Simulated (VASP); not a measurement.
# ZrNb2C3 (P6/mmm) in VASP: further runs

ZrNb2C3 is run at these levels: PBE; tasks: single point.

All numbers are computed with VASP 6.6.1; they aren't measurements. Logs are shortened: lines on timing, memory, paths and dates and some standing lists are left out, and cuts for length are marked.

### Step 1. The cell of the first run

It takes space group P6/mmm (No. 191, hexagonal). The conventional cell has a = 5.528 Å, b = 5.528 Å, c = 2.969 Å, α = 90.00°, β = 90.00°, γ = 120.00°. Within 3.9 Å of Zr (site symmetry 6/mmm) lie 2 Zr at 2.97 Å and 12 C at 3.14 Å and 6 Nb at 3.19 Å. Within 3.0 Å of Nb (site symmetry -6m2) lie 6 C at 2.18 Å and 2 Nb at 2.97 Å. C (site symmetry mmm) has 4 Nb at 2.18 Å and 6 C at 2.76 to 2.97 Å within 3.0 Å.

The cell was generated, and may not be a known phase.

### Step 2. Single point, PBE

INCAR

```
SYSTEM = ZrNb2C3
  PREC = Accurate
  ENCUT = 520
  EDIFF = 1E-6
  ISMEAR = 0
  SIGMA = 0.1
  LREAL = .False.
  LASPH = .True.
  NELM = 100
  ALGO = Normal
  ISIF = 2
  LWAVE = .False.
  LCHARG = .True.
  GGA = PE
  LELF = .True.
  LVHAR = .True.
  NBANDS = 34
```

KPOINTS

```
Automatic mesh
0
Gamma
  12 12 12
  0 0 0
```

POSCAR

```
ZrNb2C3
1.0
    5.5283965028      0.0000000000      0.0000000000
   -2.7641982514      4.7877318136      0.0000000000
    0.0000000000      0.0000000000      2.9694583259
Zr Nb C
1 2 3
Direct
    0.0000000000      0.0000000000      0.0000000000
    0.3333333333      0.6666666667      0.0000000000
    0.6666666667      0.3333333333      0.0000000000
    0.5000000000      0.0000000000      0.5000000000
    0.5000000000      0.5000000000      0.5000000000
    0.0000000000      0.5000000000      0.5000000000
```

Potentials or basis: VASP PAW PBE potentials, release 64 (Zr_sv, Nb_sv, C).

Launch:

```
$ cat potpaw_PBE.64/Zr_sv/POTCAR potpaw_PBE.64/Nb_sv/POTCAR potpaw_PBE.64/C/POTCAR > POTCAR
$ mpirun -np 1 vasp_std > vasp.out
```

OUTCAR:

```text
SYSTEM = ZrNb2C3
   PREC = Accurate
   ENCUT = 520
   EDIFF = 1E-6
   ISMEAR = 0
   LREAL = .False.
   LASPH = .True.
   NELM = 100
   ISIF = 2
   GGA = PE

 ion  position               nearest neighbor table
   1  0.000  0.000  0.000-   2 3.19   3 3.19   2 3.19   3 3.19   3 3.19   2 3.19
   2  0.333  0.667  0.000-   4 2.18   4 2.18   6 2.18   6 2.18   5 2.18   5 2.18   1 3.19   1 3.19
                             1 3.19
   3  0.667  0.333  0.000-   4 2.18   4 2.18   6 2.18   6 2.18   5 2.18   5 2.18   1 3.19   1 3.19
                             1 3.19
   4  0.500  0.000  0.500-   2 2.18   3 2.18   2 2.18   3 2.18
   5  0.500  0.500  0.500-   2 2.18   3 2.18   2 2.18   3 2.18
   6  0.000  0.500  0.500-   2 2.18   3 2.18   2 2.18   3 2.18

  LATTYP: Found a hexagonal cell.
 ALAT       =     5.5283965028
 C/A-ratio  =     0.5371283200

  Lattice vectors:

 A1 = (   5.5283965028,   0.0000000000,   0.0000000000)
 A2 = (  -2.7641982514,   4.7877318136,   0.0000000000)
 A3 = (   0.0000000000,   0.0000000000,   2.9694583259)

Analysis of symmetry for initial positions (statically):
=====================================================================
 Subroutine PRICEL returns:
 Original cell was already a primitive cell.

 Routine SETGRP: Setting up the symmetry group for a
 hexagonal supercell.

 Subroutine GETGRP returns: Found 24 space group operations
 (whereof 24 operations were pure point group operations)
 out of a pool of 24 trial point group operations.

The static configuration has the point symmetry D_6h.

Analysis of symmetry for dynamics (positions and initial velocities):
=====================================================================
 Subroutine PRICEL returns:
 Original cell was already a primitive cell.

 Routine SETGRP: Setting up the symmetry group for a
 hexagonal supercell.

 Subroutine GETGRP returns: Found 24 space group operations
 (whereof 24 operations were pure point group operations)
 out of a pool of 24 trial point group operations.

The dynamic configuration has the point symmetry D_6h.

 Subroutine INISYM returns: Found 24 space group operations
 (whereof 24 operations are pure point group operations),
 and found     1 'primitive' translations

----------------------------------------------------------------------------------------

                                     Primitive cell

  volume of cell :      78.5970

  direct lattice vectors                    reciprocal lattice vectors
     5.528396503  0.000000000  0.000000000     0.180884276  0.104433586  0.000000000
    -2.764198251  4.787731814  0.000000000     0.000000000  0.208867171  0.000000000
     0.000000000  0.000000000  2.969458326     0.000000000  0.000000000  0.336761756

  length of vectors
     5.528396503  5.528396503  2.969458326     0.208867171  0.208867171  0.336761756

  position of ions in fractional coordinates (direct lattice)
     0.000000000  0.000000000  0.000000000
     0.333333333  0.666666667  0.000000000
     0.666666667  0.333333333  0.000000000
     0.500000000  0.000000000  0.500000000
     0.500000000  0.500000000  0.500000000
     0.000000000  0.500000000  0.500000000

  ion indices of the primitive-cell ions
   primitive index   ion index
                 1           1
                 2           2
                 3           3
                 4           4
                 5           5
                 6           6

----------------------------------------------------------------------------------------

 KPOINTS: Automatic mesh

Automatic generation of k-mesh.
 Grid dimensions read from file:
 generate k-points for:   12   12   12

 Generating k-lattice:

  Cartesian coordinates                     Fractional coordinates (reciprocal lattice)
     0.015073690  0.008702799  0.000000000     0.083333333  0.000000000  0.000000000
     0.000000000  0.017405598  0.000000000     0.000000000  0.083333333  0.000000000
     0.000000000  0.000000000  0.028063480     0.000000000  0.000000000  0.083333333

  Length of vectors
     0.017405598  0.017405598  0.028063480

  Shift w.r.t. Gamma in fractional coordinates (k-lattice)
     0.000000000  0.000000000  0.000000000

 Subroutine IBZKPT returns following result:
 ===========================================

 Found    133 irreducible k-points:

 Following reciprocal coordinates:
            Coordinates               Weight
  0.000000  0.000000  0.000000      1.000000
  0.083333  0.000000  0.000000      6.000000
  0.166667  0.000000  0.000000      6.000000
  0.250000  0.000000  0.000000      6.000000
  0.333333  0.000000  0.000000      6.000000
  0.416667  0.000000  0.000000      6.000000
[... 16 lines left out ...]
  0.250000  0.000000  0.083333     12.000000
  0.333333  0.000000  0.083333     12.000000
 [... further k-points ...]
   k-points           NKPTS =    133   k-points in BZ     NKDIM =    133   number of bands    NBANDS=     34
   number of dos      NEDOS =    301   number of ions     NIONS =      6
   total plane-waves  NPLWV =  42336
   dimension x,y,z NGX =    42 NGY =   42 NGZ =   24
   dimension x,y,z NGXF=    84 NGYF=   84 NGZF=   48
   ions per type =               1   2   3
   NGX,Y,Z   is equivalent  to a cutoff of  12.63, 12.63, 13.44 a.u.
   NGXF,Y,Z  is equivalent  to a cutoff of  25.26, 25.26, 26.87 a.u.
 SYSTEM =  ZrNb2C3
   PREC   = accura    normal or accurate (medium, high low for compatibility)
   ISTART =      0    job   : 0-new  1-cont  2-samecut
   ICHARG =      2    charge: 1-file 2-atom 10-const
   ISPIN  =      1    spin polarized calculation?
   LNONCOLLINEAR =      F non collinear calculations
   LSORBIT =      F    spin-orbit coupling
   LASPH  =      T    aspherical Exc in radial PAW
   ENCUT  =  520.0 eV  38.22 Ry    6.18 a.u.  10.28 10.28  5.52*2*pi/ulx,y,z
   NELM   =    100;   NELMIN=  2; NELMDL= -5     # of ELM steps
   EDIFF  = 0.1E-05   stopping-criterion for ELM
   LREAL  =      F    real-space projection
   EDIFFG = 0.1E-04   stopping-criterion for IOM
   NSW    =      0    number of steps for IOM
   IBRION =     -1    ionic relax: 0-MD 1-quasi-New 2-CG
   NFREE  =      0    steps in history (QN), initial steepest desc. (CG)
   ISIF   =      2    stress and relaxation
   ISYM   =      2    0-nonsym 1-usesym 2-fastsym
   POTIM  = 0.5000    time-step for ionic-motion
   TEBEG  =    0.0;   TEEND  =   0.0 temperature during run
   PSTRESS=    0.0 pullay stress
   NELECT =      50.0000    total number of electrons
   NUPDOWN=      -1.0000    fix difference up-down
   EMIN   =  10.00;   EMAX   =-10.00  energy-range for DOS
   EFERMI =   0.00;   METHOD = LEGACY
   ISMEAR =     0;   SIGMA  =   0.10  broadening in eV -4-tet -1-fermi 0-gaus
   EFERMI_NEDOS =   21; number of points for ismear=-14 and -15
   IALGO  =     38    algorithm
   IMIX   =      4    mixing-type and parameters
     AMIX     =   0.40;   BMIX     =  1.00
     AMIX_MAG =   1.60;   BMIX_MAG =  1.00
  volume/ion in A,a.u.               =      13.10        88.40
  Fermi-wavevector in a.u.,A,eV,Ry     =   1.407979  2.660694 26.972245  1.982404
  Thomas-Fermi vector in A             =   2.530183
   LORBIT       =      0    0 simple, 1 ext, 2 COOP (PROOUT), +10 PAW based schemes
   GGA     = PE    functional components
   LHFCALC =     F    Hartree Fock is set to
   AEXX    =    0.0000 exact exchange contribution
   IVDW    =     0    specifies the selected vdW correction
   LEPSILON=     F    determine dielectric tensor
   LRPA    =     F    only Hartree local field effects (RPA)
 non-spin polarized calculation
 Gauss-broadening in eV      SIGMA  =   0.10
  energy-cutoff  :      520.00
  volume of cell :       78.60
 maximum number of plane-waves:      2153
 NGX is ok and might be reduce to    42

 number of electron      50.0000001 magnetization

 Free energy of the ion-electron system (eV)
  ---------------------------------------------------
  ext. energy  EPLUGINS =         0.00000000
  ---------------------------------------------------
  free energy    TOTEN  =       -55.12556993 eV

  energy without entropy =      -55.10289088  energy(sigma->0) =      -55.11423041

 E-fermi :  10.1535     XC(G=0): -12.1090

 val. band max:       10.1532264008   @ k =   0.4167   0.1667   0.0000
 cond. band min:      10.1535535081   @ k =   0.4167   0.0000   0.0833
 fundamental gap:      0.0003271074
 Fermi energy:        10.1535372497

 k-point     1 :       0.0000    0.0000    0.0000
  band No.  band energies     occupation
      1     -44.8210      2.00000
      2     -44.7704      2.00000
      3     -39.4167      2.00000
      4     -21.1660      2.00000
      5     -21.1660      2.00000
      6     -20.8696      2.00000
[... 26 lines left out ...]
     33      13.1739      0.00000
     34      13.1879      0.00000

 k-point     2 :       0.0833    0.0000    0.0000
  band No.  band energies     occupation
      1     -44.8202      2.00000
      2     -44.7712      2.00000
      3     -39.4167      2.00000
      4     -21.1685      2.00000
      5     -21.1629      2.00000
      6     -20.8721      2.00000
[... 26 lines left out ...]
     33      13.3321      0.00000
     34      13.5296      0.00000

 k-point     3 :       0.1667    0.0000    0.0000
  band No.  band energies     occupation
      1     -44.8180      2.00000
      2     -44.7734      2.00000
      3     -39.4168      2.00000
      4     -21.1750      2.00000
      5     -21.1536      2.00000
      6     -20.8801      2.00000
[... 26 lines left out ...]
     33      13.6123      0.00000
     34      13.6968      0.00000
[... 704 lines left out ...]
 k-point    23 :       0.2500    0.0000    0.0833
  band No.  band energies     occupation
      1     -44.8094      2.00000
      2     -44.7718      2.00000
      3     -39.4098      2.00000
      4     -21.1750      2.00000
      5     -21.1294      2.00000
      6     -20.8871      2.00000
[... 26 lines left out ...]
     33      13.6073      0.00000
     34      13.8587      0.00000

 k-point    24 :       0.3333    0.0000    0.0833
  band No.  band energies     occupation
      1     -44.8051      2.00000
      2     -44.7760      2.00000
      3     -39.4099      2.00000
      4     -21.1831      2.00000
      5     -21.1086      2.00000
      6     -20.9067      2.00000
[... 26 lines left out ...]
     33      13.9257      0.00000
     34      14.0538      0.00000

 [... further k-points ...]
[... 5 lines left out ...]
  --------------------------------------------------------------------------------------
  -------------------------------------------------------------------------------------
  Total       -0.1230370     -0.1230370     -0.1708287      0.0000000      0.0000000      0.0000000
  in kB       -2.5080717     -2.5080717     -3.4822923      0.0000000      0.0000000      0.0000000
  external PRESSURE =      -2.8328119 kB  Pullay stress =       0.0000000 kB

 VOLUME and BASIS-vectors are now :
 -----------------------------------------------------------------------------
  energy-cutoff  :      520.00
  volume of cell :       78.60
      direct lattice vectors                 reciprocal lattice vectors
     5.528396503  0.000000000  0.000000000     0.180884276  0.104433586  0.000000000
    -2.764198251  4.787731814  0.000000000     0.000000000  0.208867171  0.000000000
     0.000000000  0.000000000  2.969458326     0.000000000  0.000000000  0.336761756

 POSITION                                       TOTAL-FORCE (eV/Angst)
 -----------------------------------------------------------------------------------
      0.00000      0.00000      0.00000         0.000000     -0.000000      0.000000
     -0.00000      3.19182      0.00000         0.000000     -0.000000      0.000000
      2.76420      1.59591      0.00000        -0.000000      0.000000     -0.000000
      2.76420      0.00000      1.48473         0.000000     -0.000000      0.000000
      1.38210      2.39387      1.48473         0.000000     -0.000000      0.000000
     -1.38210      2.39387      1.48473         0.000000     -0.000000      0.000000
 -----------------------------------------------------------------------------------
    total drift:                               -0.000000      0.000000      0.000000

  FREE ENERGIE OF THE ION-ELECTRON SYSTEM (eV)
  ---------------------------------------------------
  free  energy   TOTEN  =       -55.1255699258 eV

  energy  without entropy=      -55.1028908843  energy(sigma->0) =      -55.11423041
```

Wall time 3.2 min (1 thread of Intel Xeon 6975P-C (Granite Rapids), shared host); peak memory 0.44 GiB.

What came out:

| Quantity | Value |
| --- | --- |
| Free energy | -55.1256 eV |
| Pressure | -0.3 GPa |
| Band gap on the k mesh | zero (bands 25 and 26 overlap by 0.69 eV) |

Stress tensor (GPa, compression positive):
```
-0.25  0.00  0.00
 0.00 -0.25  0.00
 0.00  0.00 -0.35
```

### Step 3. Single point, PBE, collinear spin

This run uses another cell than the first one, of 13.15 Å³/atom.

INCAR

```
ALGO     = Normal         # electronic algorithm
EDIFF    = 1E-6           # SCF threshold, eV
ENCUT    = 520            # plane-wave cutoff, eV
GGA      = PE             # functional
ISIF     = 2              # what is computed and relaxed
ISMEAR   = 0              # smearing method
ISPIN    = 2              # spin polarisation
LASPH    = True           # aspherical terms in the spheres
LCHARG   = False          # write CHGCAR
LMAXMIX  = 4              # l up to which the mixer works
LORBIT   = 11             # projections on sites
LREAL    = False          # projectors in reciprocal space
LWAVE    = False          # write WAVECAR
MAGMOM   = 1 1 1 0 0 0    # initial moments
NBANDS   = 38             # bands
NELM     = 150            # most SCF steps
PREC     = Accurate       # precision mode
SIGMA    = 0.1            # smearing width, eV
```

KPOINTS

```
k-points
0
Gamma
  6 6 6
```

Edit POSCAR of step 2 so:

```diff
@@ -2,5 +2,5 @@
 1.0
-    5.5283965028      0.0000000000      0.0000000000
-   -2.7641982514      4.7877318136      0.0000000000
-    0.0000000000      0.0000000000      2.9694583259
+    5.5383860878      0.0000000000      0.0000000000
+   -2.7691930439      4.7963830480      0.0000000000
+    0.0000000000      0.0000000000      2.9692534044
 Zr Nb C
```

Potentials or basis: VASP PAW PBE potentials, release 64 (Zr_sv, Nb_sv, C).

Launch:

```
$ cat potpaw_PBE.64/Zr_sv/POTCAR potpaw_PBE.64/Nb_sv/POTCAR potpaw_PBE.64/C/POTCAR > POTCAR
$ mpirun -np 1 vasp_std > vasp.out
```

Run time: 89 s. Hardware: 1 thread of Intel Xeon 6975P-C (Granite Rapids), shared host; peak memory 0.31 GiB.

Results (log left out):

| Property | Result |
| --- | --- |
| Free energy | -55.1084 eV |
| Pressure | -0.5 GPa |
| Band gap on the k mesh | zero (filled and empty bands overlap) |
| Net moment | 0.01 μB per cell |
| Valence electrons inside the program's atomic spheres | Zr 9.76; Nb 10.75; C 2.34 |

Stress tensor (GPa, compression positive):
```
-0.55  0.00  0.00
 0.00 -0.55  0.00
 0.00  0.00 -0.40
```

Levels at points of the mesh, in eV from the Fermi level:
Spin up:
| k point | band 22 | band 23 | band 24 | band 25 | band 26 | band 27 | band 28 | band 29 |
| --- | --- | --- | --- | --- | --- | --- | --- | --- |
| (0.00, 0.00, 0.00) | -1.77 | -0.33 | -0.33 | -0.19 | -0.19 | 0.36 | 0.66 | 1.64 |
| (0.50, 0.00, 0.00) | -2.33 | -1.47 | -1.47 | -0.25 | -0.08 | 0.54 | 1.68 | 2.13 |
| (0.00, 0.00, 0.50) | -1.45 | -1.45 | -0.29 | -0.29 | 0.69 | 0.69 | 1.70 | 2.82 |
| (0.50, 0.00, 0.50) | -2.41 | -1.58 | -1.23 | -0.48 | 0.10 | 0.81 | 1.50 | 1.67 |
Spin down:
| k point | band 22 | band 23 | band 24 | band 25 | band 26 | band 27 | band 28 | band 29 |
| --- | --- | --- | --- | --- | --- | --- | --- | --- |
| (0.00, 0.00, 0.00) | -1.77 | -0.33 | -0.33 | -0.19 | -0.19 | 0.36 | 0.66 | 1.64 |
| (0.50, 0.00, 0.00) | -2.33 | -1.47 | -1.47 | -0.24 | -0.08 | 0.55 | 1.68 | 2.13 |
| (0.00, 0.00, 0.50) | -1.45 | -1.45 | -0.29 | -0.29 | 0.69 | 0.69 | 1.70 | 2.82 |
| (0.50, 0.00, 0.50) | -2.41 | -1.57 | -1.23 | -0.47 | 0.11 | 0.81 | 1.50 | 1.68 |
